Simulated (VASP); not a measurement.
A run of VASP 6.6.1:

Contents of INCAR:

```
PREC = Accurate
ENCUT = 600
EDIFF = 1E-6
ISMEAR = 0
SIGMA = 0.15
LREAL = False
LASPH = True
NELM = 120
ALGO = Normal
ISIF = 2
LWAVE = False
LCHARG = False
GGA = PE
NBANDS = 31
GGA_COMPAT = False
```

Contents of KPOINTS:

```
Automatic mesh
0
Gamma
  3 3 2
```

POSCAR

```
MgCd2S3
1.0
    5.3092812453      0.0000000035      0.0000000000
   -2.6546406257      4.5979724325      0.0000000000
    0.0000000000      0.0000000000      8.9496142912
Mg Cd S
1 2 3
Direct
    0.0000000000      0.0000000000      0.0000000000
    0.0000000000      0.0000000000      0.6699510331
    0.0000000000      0.0000000000      0.3300489669
    0.5000000000      0.0000000000      0.0000000000
    0.0000000000      0.5000000000      0.0000000000
    0.5000000000      0.5000000000      0.0000000000
```

Potentials or basis: VASP PAW PBE potentials, release 64 (Mg, Cd, S).

Run with:

```bash
$ cat potpaw_PBE.64/Mg/POTCAR potpaw_PBE.64/Cd/POTCAR potpaw_PBE.64/S/POTCAR > POTCAR
$ mpirun -np 1 vasp_std > vasp.out
```

Hardware: 1 thread of Intel(R) Xeon(R) Processor (Emerald Rapids) (shared host).

Q: Estimate the wall time of this run.

A: Run time: 80 s on 1 thread of Intel(R) Xeon(R) Processor (Emerald Rapids), with other jobs on the host, peak memory 0.36 GiB. Counts: scf iterations 16, k points 6.
